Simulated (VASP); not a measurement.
# Zr (I4/mmm) in VASP: a series of runs

Zr is run at these levels: PBE; tasks: single point.

Everything below comes from runs of VASP 6.6.1. Logs are shortened: lines on timing, memory, paths and dates and some standing lists are left out, and cuts for length are marked.

**1. The cell of the first run**

It takes space group I4/mmm (No. 139, tetragonal). Conventional cell: a = 3.649 Å, b = 3.649 Å, c = 3.432 Å, α = 90.00°, β = 90.00°, γ = 90.00°. Within 4.1 Å of Zr (site symmetry 4/mmm) lie 14 Zr at 3.10 to 3.65 Å.

**2. Single point, PBE (z stretched by -4 % at fixed volume)**

The input, INCAR:

```
PREC = Accurate ; ENCUT = 520
EDIFF = 1E-6 ; ISMEAR = -1
SIGMA = 0.05 ; LREAL = F
LASPH = T ; NELM = 80
ALGO = Normal ; ISIF = 2
LWAVE = F ; LCHARG = T
GGA = PE ; LELF = T
LVHAR = T ; NBANDS = 12
```

The input, KPOINTS:

```
regular mesh
0
Gamma
  16 16 16
```

The input, POSCAR:

```
Zr
1.0
   -1.8242946289      1.8242946289      1.7159389367
    1.8242946289     -1.8242946289      1.7159389367
    1.8242946289      1.8242946289     -1.7159389367
Zr
1
Direct
    0.0000000000      0.0000000000      0.0000000000
```

Potentials or basis: VASP PAW PBE potentials, release 64 (Zr_sv).

Run with:

```bash
$ cat potpaw_PBE.64/Zr_sv/POTCAR > POTCAR
$ mpirun -np 1 vasp_std > vasp.out
```

OUTCAR:

```text
PREC = Accurate
   ENCUT = 520
   EDIFF = 1E-6
   ISMEAR = -1
   LREAL = F
   LASPH = T
   NELM = 80
   ISIF = 2
   GGA = PE

 ion  position               nearest neighbor table
   1  0.000  0.000  0.000-

  LATTYP: Found a body centered tetragonal cell.
 ALAT       =     3.6485892578
 C/A-ratio  =     0.9406040612

  Lattice vectors:

 A1 = (  -1.8242946289,   1.8242946289,   1.7159389367)
 A2 = (   1.8242946289,  -1.8242946289,   1.7159389367)
 A3 = (   1.8242946289,   1.8242946289,  -1.7159389367)

Analysis of symmetry for initial positions (statically):
=====================================================================
 Subroutine PRICEL returns:
 Original cell was already a primitive cell.

 Routine SETGRP: Setting up the symmetry group for a
 body centered tetragonal supercell.

 Subroutine GETGRP returns: Found 16 space group operations
 (whereof 16 operations were pure point group operations)
 out of a pool of 16 trial point group operations.

The static configuration has the point symmetry D_4h.

Analysis of symmetry for dynamics (positions and initial velocities):
=====================================================================
 Subroutine PRICEL returns:
 Original cell was already a primitive cell.

 Routine SETGRP: Setting up the symmetry group for a
 body centered tetragonal supercell.

 Subroutine GETGRP returns: Found 16 space group operations
 (whereof 16 operations were pure point group operations)
 out of a pool of 16 trial point group operations.

The dynamic configuration has the point symmetry D_4h.

 Subroutine INISYM returns: Found 16 space group operations
 (whereof 16 operations are pure point group operations),
 and found     1 'primitive' translations

----------------------------------------------------------------------------------------

                                     Primitive cell

  volume of cell :      22.8429

  direct lattice vectors                    reciprocal lattice vectors
    -1.824294629  1.824294629  1.715938937     0.000000000  0.274078535  0.291385660
     1.824294629 -1.824294629  1.715938937     0.274078535  0.000000000  0.291385660
     1.824294629  1.824294629 -1.715938937     0.274078535  0.274078535  0.000000000

  length of vectors
     3.098475144  3.098475144  3.098475144     0.400030807  0.400030807  0.387605582

  position of ions in fractional coordinates (direct lattice)
     0.000000000  0.000000000  0.000000000

  ion indices of the primitive-cell ions
   primitive index   ion index
                 1           1

----------------------------------------------------------------------------------------

 KPOINTS: regular mesh

Automatic generation of k-mesh.
 Grid dimensions read from file:
 generate k-points for:   16   16   16

 Generating k-lattice:

  Cartesian coordinates                     Fractional coordinates (reciprocal lattice)
     0.000000000  0.017129908  0.018211604     0.062500000  0.000000000 -0.000000000
     0.017129908  0.000000000  0.018211604     0.000000000  0.062500000 -0.000000000
     0.017129908  0.017129908  0.000000000     0.000000000  0.000000000  0.062500000

  Length of vectors
     0.025001925  0.025001925  0.024225349

  Shift w.r.t. Gamma in fractional coordinates (k-lattice)
     0.000000000  0.000000000  0.000000000

 Subroutine IBZKPT returns following result:
 ===========================================

 Found    349 irreducible k-points:

 Following reciprocal coordinates:
            Coordinates               Weight
  0.000000  0.000000  0.000000      1.000000
  0.062500  0.000000 -0.000000      8.000000
  0.125000  0.000000 -0.000000      8.000000
  0.187500  0.000000 -0.000000      8.000000
  0.250000  0.000000 -0.000000      8.000000
  0.312500  0.000000  0.000000      8.000000
[... 16 lines left out ...]
 -0.125000  0.062500  0.000000     16.000000
 -0.062500  0.062500  0.000000      4.000000
 [... further k-points ...]
   k-points           NKPTS =    349   k-points in BZ     NKDIM =    349   number of bands    NBANDS=     12
   number of dos      NEDOS =    301   number of ions     NIONS =      1
   total plane-waves  NPLWV =  13824
   dimension x,y,z NGX =    24 NGY =   24 NGZ =   24
   dimension x,y,z NGXF=    48 NGYF=   48 NGZF=   48
   ions per type =               1
   NGX,Y,Z   is equivalent  to a cutoff of  12.88, 12.88, 12.88 a.u.
   NGXF,Y,Z  is equivalent  to a cutoff of  25.75, 25.75, 25.75 a.u.
 SYSTEM =  unknown system
   PREC   = accura    normal or accurate (medium, high low for compatibility)
   ISTART =      0    job   : 0-new  1-cont  2-samecut
   ICHARG =      2    charge: 1-file 2-atom 10-const
   ISPIN  =      1    spin polarized calculation?
   LNONCOLLINEAR =      F non collinear calculations
   LSORBIT =      F    spin-orbit coupling
   LASPH  =      T    aspherical Exc in radial PAW
   ENCUT  =  520.0 eV  38.22 Ry    6.18 a.u.   5.76  5.76  5.76*2*pi/ulx,y,z
   NELM   =     80;   NELMIN=  2; NELMDL= -5     # of ELM steps
   EDIFF  = 0.1E-05   stopping-criterion for ELM
   LREAL  =      F    real-space projection
   EDIFFG = 0.1E-04   stopping-criterion for IOM
   NSW    =      0    number of steps for IOM
   IBRION =     -1    ionic relax: 0-MD 1-quasi-New 2-CG
   NFREE  =      0    steps in history (QN), initial steepest desc. (CG)
   ISIF   =      2    stress and relaxation
   ISYM   =      2    0-nonsym 1-usesym 2-fastsym
   POTIM  = 0.5000    time-step for ionic-motion
   TEBEG  =    0.0;   TEEND  =   0.0 temperature during run
   PSTRESS=    0.0 pullay stress
   NELECT =      12.0000    total number of electrons
   NUPDOWN=      -1.0000    fix difference up-down
   EMIN   =  10.00;   EMAX   =-10.00  energy-range for DOS
   EFERMI =   0.00;   METHOD = LEGACY
   ISMEAR =    -1;   SIGMA  =   0.05  broadening in eV -4-tet -1-fermi 0-gaus
   EFERMI_NEDOS =   21; number of points for ismear=-14 and -15
   IALGO  =     38    algorithm
   IMIX   =      4    mixing-type and parameters
     AMIX     =   0.40;   BMIX     =  1.00
     AMIX_MAG =   1.60;   BMIX_MAG =  1.00
  volume/ion in A,a.u.               =      22.84       154.15
  Fermi-wavevector in a.u.,A,eV,Ry     =   1.320945  2.496224 23.740738  1.744895
  Thomas-Fermi vector in A             =   2.450734
   LORBIT       =      0    0 simple, 1 ext, 2 COOP (PROOUT), +10 PAW based schemes
   GGA     = PE    functional components
   LHFCALC =     F    Hartree Fock is set to
   AEXX    =    0.0000 exact exchange contribution
   IVDW    =     0    specifies the selected vdW correction
   LEPSILON=     F    determine dielectric tensor
   LRPA    =     F    only Hartree local field effects (RPA)
 non-spin polarized calculation
  energy-cutoff  :      520.00
  volume of cell :       22.84
 maximum number of plane-waves:       630
   NGX = 11   NGY = 11   NGZ = 11

 number of electron      12.0000000 magnetization

 Free energy of the ion-electron system (eV)
  ---------------------------------------------------
  ext. energy  EPLUGINS =         0.00000000
  ---------------------------------------------------
  free energy    TOTEN  =        -8.44662600 eV

  energy without entropy =       -8.43162043  energy(sigma->0) =       -8.43912322

 E-fermi :   8.9289     XC(G=0): -11.1632

 val. band max:        8.9271472212   @ k =  -0.3750   0.2500   0.0625
 cond. band min:       8.9293185552   @ k =  -0.2500  -0.4375   0.0625
 fundamental gap:      0.0021713340
 Fermi energy:         8.9288610389

 k-point     1 :       0.0000    0.0000    0.0000
  band No.  band energies     occupation
      1     -39.5383      2.00000
      2     -17.0258      2.00000
      3     -17.0258      2.00000
      4     -17.0188      2.00000
      5       3.5239      2.00000
      6       9.6593      0.00000
      7      10.2925      0.00000
      8      10.2925      0.00000
      9      12.1138      0.00000
     10      12.9731      0.00000
     11      21.0868      0.00000
     12      21.0868      0.00000

 k-point     2 :       0.0625    0.0000   -0.0000
  band No.  band energies     occupation
      1     -39.5320      2.00000
      2     -17.0643      2.00000
      3     -17.0390      2.00000
      4     -17.0236      2.00000
      5       3.6634      2.00000
      6       9.6699      0.00000
      7      10.2489      0.00000
      8      10.3134      0.00000
      9      12.0989      0.00000
     10      12.8532      0.00000
     11      21.3380      0.00000
     12      21.3457      0.00000

 k-point     3 :       0.1250    0.0000   -0.0000
  band No.  band energies     occupation
      1     -39.5140      2.00000
      2     -17.1820      2.00000
      3     -17.0764      2.00000
      4     -17.0274      2.00000
      5       4.0628      2.00000
      6       9.5395      0.00001
      7      10.0743      0.00000
      8      10.5654      0.00000
      9      12.0835      0.00000
     10      12.6471      0.00000
     11      21.8319      0.00000
     12      22.0869      0.00000
[... 286 lines left out ...]
 k-point    23 :      -0.1250    0.0625    0.0000
  band No.  band energies     occupation
      1     -39.5207      2.00000
      2     -17.1454      2.00000
      3     -17.0494      2.00000
      4     -17.0323      2.00000
      5       3.9160      2.00000
      6       9.5932      0.00000
      7      10.1023      0.00000
      8      10.5989      0.00000
      9      11.8582      0.00000
     10      12.8692      0.00000
     11      21.5308      0.00000
     12      21.9099      0.00000

 k-point    24 :      -0.0625    0.0625    0.0000
  band No.  band energies     occupation
      1     -39.5324      2.00000
      2     -17.0679      2.00000
      3     -17.0301      2.00000
      4     -17.0251      2.00000
      5       3.6544      2.00000
      6       9.6485      0.00000
      7      10.2145      0.00000
      8      10.4188      0.00000
      9      11.9793      0.00000
     10      12.9502      0.00000
     11      21.2099      0.00000
     12      21.4092      0.00000

 [... further k-points ...]
[... 5 lines left out ...]
  --------------------------------------------------------------------------------------
  -------------------------------------------------------------------------------------
  Total        0.0713516      0.0713516     -0.0980938      0.0000000      0.0000000      0.0000000
  in kB        5.0045245      5.0045245     -6.8801921      0.0000000      0.0000000      0.0000000
  external PRESSURE =       1.0429523 kB  Pullay stress =       0.0000000 kB

 VOLUME and BASIS-vectors are now :
 -----------------------------------------------------------------------------
  energy-cutoff  :      520.00
  volume of cell :       22.84
      direct lattice vectors                 reciprocal lattice vectors
    -1.824294629  1.824294629  1.715938937     0.000000000  0.274078535  0.291385660
     1.824294629 -1.824294629  1.715938937     0.274078535  0.000000000  0.291385660
     1.824294629  1.824294629 -1.715938937     0.274078535  0.274078535  0.000000000

 POSITION                                       TOTAL-FORCE (eV/Angst)
 -----------------------------------------------------------------------------------
      0.00000      0.00000      0.00000         0.000000     -0.000000     -0.000000
 -----------------------------------------------------------------------------------
    total drift:                                0.000000      0.000000      0.000000

  FREE ENERGIE OF THE ION-ELECTRON SYSTEM (eV)
  ---------------------------------------------------
  free  energy   TOTEN  =        -8.4466260024 eV

  energy  without entropy=       -8.4316204311  energy(sigma->0) =       -8.43912322
```

Wall time 57 s (1 thread of Intel Xeon 8259CL, shared host); peak memory 0.21 GiB.

Results:

* Free energy: -8.4466 eV
* Pressure: 0.1 GPa
* Band gap on the k mesh: zero (bands 6 and 7 overlap by 1.70 eV)

Levels at points of the mesh, in eV from the Fermi level:
| k point | band 3 | band 4 | band 5 | band 6 | band 7 | band 8 | band 9 | band 10 |
| --- | --- | --- | --- | --- | --- | --- | --- | --- |
| (0.00, 0.00, 0.00) | -25.95 | -25.95 | -5.40 | 0.73 | 1.36 | 1.36 | 3.18 | 4.04 |
| (0.50, 0.00, 0.00) | -26.29 | -25.99 | -2.84 | -0.90 | 1.80 | 3.70 | 4.69 | 6.44 |
| (0.50, 0.50, 0.00) | -26.24 | -25.93 | -2.83 | -0.24 | 1.42 | 3.10 | 4.07 | 6.35 |
| (0.50, 0.50, 0.50) | -26.69 | -26.57 | -2.69 | -2.54 | 5.69 | 5.69 | 5.88 | 7.11 |

(Continued in part 2 of 2.)
